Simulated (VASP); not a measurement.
# TiO2 (P4_2/mnm) in VASP: single point with PBE

Aim: the single point of TiO2 with PBE.

Everything below comes from runs of VASP 6.6.1. Logs are shortened: lines on timing, memory, paths and dates and some standing lists are left out, and cuts for length are marked.

**1. The cell of the first run**

The structure is tetragonal, space group P4_2/mnm (No. 136). The conventional cell has a = 4.644 Å, b = 4.644 Å, c = 2.964 Å, α = 90.00°, β = 90.00°, γ = 90.00°. Ti (site symmetry mmm) has 6 O at 1.96 to 2.00 Å within 2.6 Å. O (site symmetry m2m) has 3 Ti at 1.96 to 2.00 Å and 1 O at 2.56 Å within 2.6 Å.

**2. Single point, PBE**

The input, INCAR:

```
SYSTEM = TiO2
ALGO = Normal
EDIFF = 1E-6
ENCUT = 600
GGA = PE
GGA_COMPAT = .FALSE.
ISIF = 2
ISMEAR = 0
LASPH = .TRUE.
LCHARG = .FALSE.
LREAL = .FALSE.
LWAVE = .FALSE.
NBANDS = 33
NELM = 120
PREC = Accurate
SIGMA = 0.02
```

The input, KPOINTS:

```
k-points
0
G
  6 6 10
  0 0 0
```

The input, POSCAR:

```
TiO2
1.0
    4.6435666763      0.0000000000      0.0000000000
    0.0000000000      4.6435666763      0.0000000000
    0.0000000000      0.0000000000      2.9636457729
Ti O
2 4
Direct
    0.0000000000      0.0000000000      0.0000000000
    0.5000000000      0.5000000000      0.5000000000
    0.3051199250      0.3051199250      0.0000000000
    0.6948800750      0.6948800750      0.0000000000
    0.1948800750      0.8051199250      0.5000000000
    0.8051199250      0.1948800750      0.5000000000
```

Potentials or basis: VASP PAW PBE potentials, release 64 (Ti_sv, O).

Run with:

```sh
$ cat potpaw_PBE.64/Ti_sv/POTCAR potpaw_PBE.64/O/POTCAR > POTCAR
$ mpirun -np 1 vasp_std > vasp.out
```

OUTCAR:

```text
SYSTEM = TiO2
   EDIFF = 1E-6
   ENCUT = 600
   GGA = PE
   ISIF = 2
   ISMEAR = 0
   LASPH = .TRUE.
   LREAL = .FALSE.
   NELM = 120
   PREC = Accurate

 ion  position               nearest neighbor table
   1  0.000  0.000  0.000-   5 1.96   6 1.96   5 1.96   6 1.96   3 2.00   4 2.00
   2  0.500  0.500  0.500-   3 1.96   4 1.96   3 1.96   4 1.96   5 2.00   6 2.00
   3  0.305  0.305  0.000-   2 1.96   2 1.96   1 2.00
   4  0.695  0.695  0.000-   2 1.96   2 1.96   1 2.00
   5  0.195  0.805  0.500-   1 1.96   1 1.96   2 2.00
   6  0.805  0.195  0.500-   1 1.96   1 1.96   2 2.00

  LATTYP: Found a simple tetragonal cell.
 ALAT       =     4.6435666763
 C/A-ratio  =     0.6382261696

  Lattice vectors:

 A1 = (   4.6435666763,   0.0000000000,   0.0000000000)
 A2 = (   0.0000000000,   4.6435666763,   0.0000000000)
 A3 = (   0.0000000000,   0.0000000000,   2.9636457729)

Analysis of symmetry for initial positions (statically):
=====================================================================
 Subroutine PRICEL returns:
 Original cell was already a primitive cell.

 Routine SETGRP: Setting up the symmetry group for a
 simple tetragonal supercell.

 Subroutine GETGRP returns: Found 16 space group operations
 (whereof  8 operations were pure point group operations)
 out of a pool of 16 trial point group operations.

The static configuration has the point symmetry D_2h.
 The point group associated with its full space group is D_4h.

Analysis of symmetry for dynamics (positions and initial velocities):
=====================================================================
 Subroutine PRICEL returns:
 Original cell was already a primitive cell.

 Routine SETGRP: Setting up the symmetry group for a
 simple tetragonal supercell.

 Subroutine GETGRP returns: Found 16 space group operations
 (whereof  8 operations were pure point group operations)
 out of a pool of 16 trial point group operations.

The dynamic configuration has the point symmetry D_2h.
 The point group associated with its full space group is D_4h.

 Subroutine INISYM returns: Found 16 space group operations
 (whereof  8 operations are pure point group operations),
 and found     1 'primitive' translations

----------------------------------------------------------------------------------------

                                     Primitive cell

  volume of cell :      63.9042

  direct lattice vectors                    reciprocal lattice vectors
     4.643566676  0.000000000  0.000000000     0.215351705  0.000000000  0.000000000
     0.000000000  4.643566676  0.000000000     0.000000000  0.215351705  0.000000000
     0.000000000  0.000000000  2.963645773     0.000000000  0.000000000  0.337422242

  length of vectors
     4.643566676  4.643566676  2.963645773     0.215351705  0.215351705  0.337422242

  position of ions in fractional coordinates (direct lattice)
     0.000000000  0.000000000  0.000000000
     0.500000000  0.500000000  0.500000000
     0.305119925  0.305119925  0.000000000
     0.694880075  0.694880075  0.000000000
     0.194880075  0.805119925  0.500000000
     0.805119925  0.194880075  0.500000000

  ion indices of the primitive-cell ions
   primitive index   ion index
                 1           1
                 2           2
                 3           3
                 4           4
                 5           5
                 6           6

----------------------------------------------------------------------------------------

 KPOINTS: k-points

Automatic generation of k-mesh.
 Grid dimensions read from file:
 generate k-points for:    6    6   10

 Generating k-lattice:

  Cartesian coordinates                     Fractional coordinates (reciprocal lattice)
     0.035891951  0.000000000  0.000000000     0.166666667  0.000000000  0.000000000
     0.000000000  0.035891951  0.000000000     0.000000000  0.166666667  0.000000000
     0.000000000  0.000000000  0.033742224     0.000000000  0.000000000  0.100000000

  Length of vectors
     0.035891951  0.035891951  0.033742224

  Shift w.r.t. Gamma in fractional coordinates (k-lattice)
     0.000000000  0.000000000  0.000000000

 Subroutine IBZKPT returns following result:
 ===========================================

 Found     60 irreducible k-points:

 Following reciprocal coordinates:
            Coordinates               Weight
  0.000000  0.000000  0.000000      1.000000
  0.166667  0.000000  0.000000      4.000000
  0.333333  0.000000  0.000000      4.000000
  0.500000  0.000000  0.000000      2.000000
  0.166667  0.166667  0.000000      4.000000
  0.333333  0.166667  0.000000      8.000000
[... 16 lines left out ...]
  0.333333  0.000000  0.200000      8.000000
  0.500000  0.000000  0.200000      4.000000
 [... further k-points ...]
   k-points           NKPTS =     60   k-points in BZ     NKDIM =     60   number of bands    NBANDS=     33
   number of dos      NEDOS =    301   number of ions     NIONS =      6
   total plane-waves  NPLWV =  38400
   dimension x,y,z NGX =    40 NGY =   40 NGZ =   24
   dimension x,y,z NGXF=    80 NGYF=   80 NGZF=   48
   ions per type =               2   4
   NGX,Y,Z   is equivalent  to a cutoff of  14.32, 14.32, 13.46 a.u.
   NGXF,Y,Z  is equivalent  to a cutoff of  28.64, 28.64, 26.93 a.u.
 SYSTEM =  TiO2
   PREC   = accura    normal or accurate (medium, high low for compatibility)
   ISTART =      0    job   : 0-new  1-cont  2-samecut
   ICHARG =      2    charge: 1-file 2-atom 10-const
   ISPIN  =      1    spin polarized calculation?
   LNONCOLLINEAR =      F non collinear calculations
   LSORBIT =      F    spin-orbit coupling
   LASPH  =      T    aspherical Exc in radial PAW
   ENCUT  =  600.0 eV  44.10 Ry    6.64 a.u.   9.27  9.27  5.92*2*pi/ulx,y,z
   NELM   =    120;   NELMIN=  2; NELMDL= -5     # of ELM steps
   EDIFF  = 0.1E-05   stopping-criterion for ELM
   LREAL  =      F    real-space projection
[... 7 lines left out ...]
   TEBEG  =    0.0;   TEEND  =   0.0 temperature during run
   PSTRESS=    0.0 pullay stress
   NELECT =      48.0000    total number of electrons
   NUPDOWN=      -1.0000    fix difference up-down
   EMIN   =  10.00;   EMAX   =-10.00  energy-range for DOS
   EFERMI =   0.00;   METHOD = LEGACY
   ISMEAR =     0;   SIGMA  =   0.02  broadening in eV -4-tet -1-fermi 0-gaus
   EFERMI_NEDOS =   21; number of points for ismear=-14 and -15
   IALGO  =     38    algorithm
   IMIX   =      4    mixing-type and parameters
     AMIX     =   0.40;   BMIX     =  1.00
     AMIX_MAG =   1.60;   BMIX_MAG =  1.00
  volume/ion in A,a.u.               =      10.65        71.87
  Fermi-wavevector in a.u.,A,eV,Ry     =   1.488145  2.812187 30.131144  2.214577
  Thomas-Fermi vector in A             =   2.601217
   LORBIT       =      0    0 simple, 1 ext, 2 COOP (PROOUT), +10 PAW based schemes
   GGA     = PE    functional components
   LHFCALC =     F    Hartree Fock is set to
   AEXX    =    0.0000 exact exchange contribution
   IVDW    =     0    specifies the selected vdW correction
   LEPSILON=     F    determine dielectric tensor
   LRPA    =     F    only Hartree local field effects (RPA)
 non-spin polarized calculation
 Gauss-broadening in eV      SIGMA  =   0.02
  energy-cutoff  :      600.00
  volume of cell :       63.90
 maximum number of plane-waves:      2158
 NGX is ok and might be reduce to    40
   NGX = 19   NGY = 19   NGZ = 11

 number of electron      47.9999980 magnetization

 Free energy of the ion-electron system (eV)
  ---------------------------------------------------
  ext. energy  EPLUGINS =         0.00000000
  ---------------------------------------------------
  free energy    TOTEN  =       -53.68460207 eV

  energy without entropy =      -53.68460207  energy(sigma->0) =      -53.68460207

 E-fermi :   4.6945     XC(G=0): -11.2843

 val. band max:        4.5744086507   @ k =   0.0000   0.0000   0.0000
 cond. band min:       6.4097484380   @ k =   0.0000   0.0000   0.0000
 fundamental gap:      1.8353397873
 Fermi energy:         4.6945374511

 k-point     1 :       0.0000    0.0000    0.0000
  band No.  band energies     occupation
      1     -52.3844      2.00000
      2     -52.3697      2.00000
      3     -28.6715      2.00000
      4     -28.6715      2.00000
      5     -28.5217      2.00000
      6     -28.5217      2.00000
[... 25 lines left out ...]
     32      11.0451      0.00000
     33      11.0451      0.00000

 k-point     2 :       0.1667    0.0000    0.0000
  band No.  band energies     occupation
      1     -52.3835      2.00000
      2     -52.3706      2.00000
      3     -28.6637      2.00000
      4     -28.6631      2.00000
      5     -28.5310      2.00000
      6     -28.5303      2.00000
[... 25 lines left out ...]
     32      10.9593      0.00000
     33      10.9770      0.00000

 k-point     3 :       0.3333    0.0000    0.0000
  band No.  band energies     occupation
      1     -52.3807      2.00000
      2     -52.3733      2.00000
      3     -28.6434      2.00000
      4     -28.6417      2.00000
      5     -28.5541      2.00000
      6     -28.5523      2.00000
[... 25 lines left out ...]
     32      10.7881      0.00000
     33      10.8219      0.00000

 k-point     4 :       0.5000    0.0000    0.0000
  band No.  band energies     occupation
      1     -52.3770      2.00000
      2     -52.3770      2.00000
      3     -28.6265      2.00000
      4     -28.6265      2.00000
      5     -28.5701      2.00000
      6     -28.5701      2.00000
[... 25 lines left out ...]
     32      10.4518      0.00000
     33      10.7179      0.00000

 k-point     5 :       0.1667    0.1667    0.0000
  band No.  band energies     occupation
      1     -52.3826      2.00000
      2     -52.3715      2.00000
      3     -28.6741      2.00000
      4     -28.6405      2.00000
      5     -28.5547      2.00000
      6     -28.5200      2.00000
[... 604 lines left out ...]
 k-point    22 :       0.1667    0.0000    0.2000
  band No.  band energies     occupation
      1     -52.3689      2.00000
      2     -52.3585      2.00000
      3     -28.6406      2.00000
      4     -28.6267      2.00000
      5     -28.6112      2.00000
      6     -28.6080      2.00000
[... 25 lines left out ...]
     32      10.3476      0.00000
     33      10.5621      0.00000

 k-point    23 :       0.3333    0.0000    0.2000
  band No.  band energies     occupation
      1     -52.3667      2.00000
      2     -52.3607      2.00000
      3     -28.6419      2.00000
      4     -28.6235      2.00000
      5     -28.6052      2.00000
      6     -28.5925      2.00000
[... 25 lines left out ...]
     32       9.9582      0.00000
     33      10.5628      0.00000

 k-point    24 :       0.5000    0.0000    0.2000
  band No.  band energies     occupation
      1     -52.3637      2.00000
      2     -52.3637      2.00000
      3     -28.6345      2.00000
      4     -28.6345      2.00000
      5     -28.5887      2.00000
      6     -28.5887      2.00000
[... 25 lines left out ...]
     32       9.7598      0.00000
     33      10.9123      0.00000

 [... further k-points ...]
[... 5 lines left out ...]
  --------------------------------------------------------------------------------------
  -------------------------------------------------------------------------------------
  Total        0.1275876      0.1275876      0.2599554      0.0000000      0.0000000      0.0000000
  in kB        3.1988169      3.1988169      6.5174811      0.0000000      0.0000000      0.0000000
  external PRESSURE =       4.3050383 kB  Pullay stress =       0.0000000 kB

 VOLUME and BASIS-vectors are now :
 -----------------------------------------------------------------------------
  energy-cutoff  :      600.00
  volume of cell :       63.90
      direct lattice vectors                 reciprocal lattice vectors
     4.643566676  0.000000000  0.000000000     0.215351705  0.000000000  0.000000000
     0.000000000  4.643566676  0.000000000     0.000000000  0.215351705  0.000000000
     0.000000000  0.000000000  2.963645773     0.000000000  0.000000000  0.337422242

 POSITION                                       TOTAL-FORCE (eV/Angst)
 -----------------------------------------------------------------------------------
      0.00000      0.00000      0.00000         0.000000     -0.000000      0.000000
      2.32178      2.32178      1.48182         0.000000     -0.000000      0.000000
      1.41684      1.41684      0.00000        -0.018064     -0.018064     -0.000000
      3.22672      3.22672      0.00000         0.018064      0.018064      0.000000
      0.90494      3.73863      1.48182         0.018064     -0.018064     -0.000000
      3.73863      0.90494      1.48182        -0.018064      0.018064      0.000000
 -----------------------------------------------------------------------------------
    total drift:                                0.000000     -0.000000     -0.000000

  FREE ENERGIE OF THE ION-ELECTRON SYSTEM (eV)
  ---------------------------------------------------
  free  energy   TOTEN  =       -53.6846020682 eV

  energy  without entropy=      -53.6846020682  energy(sigma->0) =      -53.68460207
```

Run time: 2.4 min. Hardware: 1 thread of Intel Xeon 8481C, shared host; peak memory 0.26 GiB.

Results:

```yaml
Free_energy: -53.6846 eV
Pressure: 0.4 GPa
Largest_force: 0.026 eV/Å
Band_gap_on_the_k_mesh: 1.84 eV
```

Forces on the atoms (eV/Å):
```
Ti   0.000  0.000  0.000
Ti   0.000  0.000  0.000
O   -0.018 -0.018  0.000
O    0.018  0.018  0.000
O    0.018 -0.018  0.000
O   -0.018  0.018  0.000
```

Stress tensor (GPa, compression positive):
```
0.32 0.00 0.00
0.00 0.32 0.00
0.00 0.00 0.65
```

A k mesh can miss the band edges.
